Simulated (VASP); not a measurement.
A run of VASP 6.6.1:

File POSCAR:

```
Ca
1.0
   -2.2590831638      2.2590831638      2.2490555326
    2.2590831638     -2.2590831638      2.2490555326
    2.2590831638      2.2590831638     -2.2490555326
Ca
1
Direct
    0.5000000000      0.5000000000      0.0000000000
```

File INCAR.step1:

```
SYSTEM = Ca
ALGO = Normal ; EDIFF = 1E-4
ENCUT = 600 ; GGA = PE
ISMEAR = 0 ; LASPH = .TRUE.
LCHARG = .FALSE. ; LREAL = .FALSE.
LWAVE = .TRUE. ; NELM = 80
PREC = Accurate ; SIGMA = 0.1
```

Contents of INCAR.step2:

```
SYSTEM = Ca
ALGO = Normal ; EDIFF = 1E-6
EDIFFG = -0.01 ; ENCUT = 600
IBRION = 2 ; ISIF = 4
ISMEAR = 0 ; ISTART = 1
LASPH = .TRUE. ; LCHARG = .FALSE.
LMIXTAU = .TRUE. ; LREAL = .FALSE.
LWAVE = .FALSE. ; METAGGA = R2SCAN
NELM = 80 ; NSW = 50
PREC = Accurate ; SIGMA = 0.1
```

KPOINTS

```
k-points
0
G
  14 14 14
  0 0 0
```

Potentials or basis: VASP PAW PBE potentials, release 64 (Ca_sv).

The run is started by

```console
$ cat potpaw_PBE.64/Ca_sv/POTCAR > POTCAR
$ cp INCAR.step1 INCAR
$ mpirun -np 1 vasp_std > vasp.out
$ cp INCAR.step2 INCAR
$ mpirun -np 1 vasp_std > vasp.out
```

Hardware: 1 thread of Intel Xeon 8259CL, with other jobs on the host.

Question: Estimate the wall time of this run.

Answer: It took 7.6 min on 1 thread of Intel Xeon 8259CL, with other jobs on the host, peak memory 0.28 GiB. Counts: k points 244, ion steps 1.
